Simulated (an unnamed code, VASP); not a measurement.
One calculation of Yb, two programs

```
Yb
1.0
     0.00000    2.58317    2.58317
     2.58317    0.00000    2.58317
     2.58317    2.58317    0.00000
Yb
1
Direct
  0.00000 0.00000 0.00000
```

Alike in both runs: functional PBE; k mesh 17 × 17 × 17; no spin polarisation.

The unnamed code relaxed the structure, and its values are those at the end. VASP's run is a single point on that final structure, the one shown.

```csv
,VASP,unnamed code
version,VASP 6.6.1,unnamed code
potentials or method,"VASP PAW PBE potentials, release 64 (Yb)","plane-wave PAW, scalar-relativistic"
plane-wave cutoff (eV),520,420
occupations,"methfessel-paxton of order 1, width 0.1 eV","cold, width 0.1 eV"
valence electrons in the cell,24,24
```

The unnamed code gave:

* pressure (GPa): 0.0

Question: Which values does VASP return?

Answer: Pressure (GPa): -1.2.

Spin-orbit coupling is off throughout.

Run times:

- unnamed code: 20 s of wall time on 2 threads of an Intel Xeon Platinum 8375C (Ice Lake), started by `dft run input.yaml --threads 2 --pin off --max-ram 6144MiB --backend cpu --events-out ev --progress --plain --runs-dir out`.

Each time is that of a single run on a host shared with other jobs, which can slow it. The unnamed code's time covers its whole relaxation, of 8 steps. The unnamed code was a development build. These times show the scale of the cost.
